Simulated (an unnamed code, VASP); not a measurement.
## Two plane-wave programs on BaTiO3

The input POSCAR:

```
BaTiO3
1.0
    2.8278836400      1.6326793800      2.3177256300
   -2.8278836400      1.6326793800      2.3177256300
    0.0000000000     -3.2653587600      2.3177256300
Ba Ti O
1 1 3
Direct
    0.0000000000      0.0000000000      0.0000000000
    0.5130000000      0.5130000000      0.5130000000
    0.4908000000      0.4908000000      0.9811000000
    0.4908000000      0.9811000000      0.4908000000
    0.9811000000      0.4908000000      0.4908000000
```

The input INCAR.step1:

```
ALGO     = Normal         # electronic algorithm
EDIFF    = 1E-5           # SCF threshold, eV
ENCUT    = 660            # plane-wave cutoff, eV
GGA      = PE             # functional
GGA_COMPAT= F            
ISMEAR   = -1             # smearing method
ISPIN    = 2              # spin polarisation
LASPH    = T              # aspherical terms in the spheres
LCHARG   = F              # write CHGCAR
LDAU     = T              # DFT+U
LDAUJ    = 0 0 0        
LDAUL    = -1 2 -1        # shell
LDAUTYPE = 2            
LDAUU    = 0 3 0          # U, eV
LMAXMIX  = 4              # l up to which the mixer works
LREAL    = F              # projectors in reciprocal space
LWAVE    = T              # write WAVECAR
MAGMOM   = 0 1 0 0 0      # initial moments
NBANDS   = 32             # bands
NELM     = 200            # most SCF steps
PREC     = Accurate       # precision mode
SIGMA    = 0.02           # smearing width, eV
```

File INCAR.step2:

```
ALGO     = Normal         # electronic algorithm
EDIFF    = 1E-6           # SCF threshold, eV
ENCUT    = 660            # plane-wave cutoff, eV
GGA_COMPAT= F            
ISIF     = 2              # what is computed and relaxed
ISMEAR   = -1             # smearing method
ISPIN    = 2              # spin polarisation
ISTART   = 1            
LASPH    = T              # aspherical terms in the spheres
LCHARG   = F              # write CHGCAR
LDAU     = T              # DFT+U
LDAUJ    = 0 0 0        
LDAUL    = -1 2 -1        # shell
LDAUPRINT= 1            
LDAUTYPE = 2            
LDAUU    = 0 3 0          # U, eV
LMAXMIX  = 4              # l up to which the mixer works
LMIXTAU  = T            
LORBIT   = 11             # projections on sites
LREAL    = F              # projectors in reciprocal space
LWAVE    = F              # write WAVECAR
MAGMOM   = 0 1 0 0 0      # initial moments
METAGGA  = R2SCAN         # meta-GGA
NBANDS   = 32             # bands
NELM     = 200            # most SCF steps
PREC     = Accurate       # precision mode
SIGMA    = 0.02           # smearing width, eV
```

File KPOINTS:

```
k-points
0
Gamma
  5 5 5
```

Input for the unnamed code:

```yaml
crystal:
  lattice:
    - [2.82788364, 1.63267938, 2.31772563]
    - [-2.82788364, 1.63267938, 2.31772563]
    - [0.0, -3.26535876, 2.31772563]
  atoms:
    - { symbol: Ba, position: [0.0, 0.0, 0.0] }
    - { symbol: Ti, position: [0.513, 0.513, 0.513], spin: 1.0 }
    - { symbol: O, position: [0.4908, 0.4908, 0.9811] }
    - { symbol: O, position: [0.4908, 0.9811, 0.4908] }
    - { symbol: O, position: [0.9811, 0.4908, 0.4908] }
magnetization:
  spin_polarized: true
hamiltonian:
  xc: r2scan
  pseudopotentials: { kind: paw }
  hubbard: { sites: [{ species: Ti, l: d, u_eff: 3.0 }] }
basis:
  ecutwfc: 500
kpoints:
  mp_grid: { grid: [5, 5, 5] }
scf:
  occupations: { method: fermi_dirac, width: 0.02 }
  lower_state_search: "off"
  algorithm: density_mixing
  max_iter: 50
  mixing: { algorithm: broyden, ndim: 4, beta: 0.1, preconditioner: none }
output:
  forces: true
  stress: true
```

Alike in both runs: task single point; functional r2SCAN; k mesh 5 × 5 × 5; occupations fermi-dirac, width 0.02 eV; collinear spin; Hubbard terms Ti d U = 3.0 eV.

|  | VASP | unnamed code |
| --- | --- | --- |
| version | VASP 6.6.1 | unnamed code |
| potentials or method | VASP PAW PBE potentials, release 64 (Ba_sv, Ti_sv, O) | PAW, plane waves, scalar-relativistic |
| plane-wave cutoff (eV) | 660 | 500 |
| valence electrons in the cell | 40 | 40 |

The unnamed code gave:

| Item | Value |
| --- | --- |
| pressure (GPa) | 2.8 |
| traceless stress, the component that is largest in VASP (GPa) | -0.13 |
| rms of the force components (eV/Å) | 0.128 |
| net moment per atom (μB) | 0.00 |

Question: Estimate VASP's values.

Answer: Pressure (GPa): 6.2; traceless stress, the component that is largest in VASP (GPa): -0.43; rms of the force components (eV/Å): 0.355; net moment per atom (μB): 0.00.

VASP's potentials were made for PBE, not for r2SCAN. The programs project onto different local orbitals, so the same U acts differently, and such runs can settle in different states. Atom by atom the forces differ by 0.230 eV/Å (rms over components). The unnamed code's warnings: seeded moment not kept, stability check not made.

Spin-orbit coupling is off throughout.

Cost of the runs:

|  | unnamed code | VASP |
| --- | --- | --- |
| wall time | 43 s | not given |
| run on | 2 threads | 1 core |
| processor | Arm Neoverse V1 | virtual AMD Turin |
| launch command | `dft run input.yaml --threads 2 --pin off --max-ram 5120MiB --backend cpu --events-out ev --progress --plain --runs-dir out` | `mpirun -np 1 vasp_std > vasp.out` |

Each run was timed once on a shared host, so it is rough. A run may also have computed things that aren't shown. The unnamed code was a development build.
